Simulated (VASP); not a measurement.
Input of a VASP 6.6.1 run:

The input INCAR:

```
SYSTEM = W5F
PREC = Accurate ; ENCUT = 520
EDIFF = 1E-6 ; ISMEAR = 0
SIGMA = 0.1 ; LREAL = .False.
LASPH = .True. ; NELM = 80
ALGO = Normal ; ISIF = 2
LWAVE = .False. ; LCHARG = .True.
LDIPOL = .True. ; IDIPOL = 3
DIPOL = 0.5 0.5 0.489 ; GGA = PS
LELF = .True. ; LVHAR = .True.
LVACPOTAV = .True. ; NBANDS = 48
```

Contents of KPOINTS:

```
regular mesh
0
Gamma
  9 9 1
  0 0 0
```

The input POSCAR:

```
W5F
1.0
    3.1543602768      0.0000000000      0.0000000000
    0.0000000000      3.1543602768      0.0000000000
    0.0000000000      0.0000000000     25.3087205537
W F
5 1
Direct
    0.5000000000      0.5000000000      0.3358526158
    0.0000000000      0.0000000000      0.3981702717
    0.5000000000      0.5000000000      0.4591284181
    0.0000000000      0.0000000000      0.5233039978
    0.5000000000      0.5000000000      0.5784891153
    0.7500000000      0.7500000000      0.6413749875
```

Potentials or basis: VASP PAW PBE potentials, release 64 (W_sv, F).

Launch:

```console
$ cat potpaw_PBE.64/W_sv/POTCAR potpaw_PBE.64/F/POTCAR > POTCAR
$ mpirun -np 1 vasp_std > vasp.out
```

Task: Predict the band gap on the k mesh.

Result: Zero (an odd number of electrons rules out a gap without spin polarisation).

Task: Predict the largest force.

Result: 1.624 eV/Å.

Forces on the atoms (eV/Å):
```
W   -0.013 -0.013  1.603
W    0.005  0.005 -1.506
W   -0.024 -0.024 -0.158
W   -0.202 -0.202 -1.499
W    0.645  0.645  1.343
F   -0.411 -0.411  0.218
```

Caveat: the PAW data sets were made with another functional, which shifts forces and pressure a little; spin-orbit coupling is left out, which moves the levels of the heavy elements.

The PBEsol single point behind this (6 atoms in its input) took 4.4 min of wall time on one MPI rank of Intel Xeon 6975P-C (Granite Rapids). The host was shared with other jobs.
